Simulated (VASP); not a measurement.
The system is CuI.

```xyz
2
Lattice="0.0452 3.0120 3.0120 3.0120 0.0452 3.0120 3.0572 3.0572 0.0000" Properties=species:S:1:pos:R:3 pbc="T T T"
Cu    0.0000    0.0000    0.0206
I     1.5286    1.5286    1.4854
```

This cell differs from its parent crystal: shear xy strain +3.0%.

Base run:

```yaml
Program: VASP 6.6.1
Functional: PBE
Potentials_or_basis: VASP PAW PBE potentials, release 64 (Cu, I)
Cutoff: 520 eV
k_mesh: 8 × 8 × 8
Occupations: fermi-dirac, width 0.02 eV
Spin: no spin polarisation
```

Its results: band gap on the k mesh 1.17 eV; pressure 1.1 GPa.

Q: The run is repeated on the same cell with these changes: functional from PBE to r2SCAN; occupations from fermi-dirac, width 0.02 eV to gaussian, width 0.01 eV. What comes out?

A: Band gap on the k mesh 1.65 eV; pressure -0.1 GPa.

Caveats: spin-orbit coupling is left out, which moves the levels of the heavy elements; the PAW data sets were made with another functional, which shifts forces and pressure a little (at least some runs).

Wall-clock times with 2 atoms in the input: PBE single point, 77 s; r2SCAN single point, 4.3 min. They ran on one MPI rank of Intel Xeon 8259CL. Launch command: `mpirun -np 1 vasp_std > vasp.out`. Each time covers all that its run computed. The hosts were shared, so the times are rough.
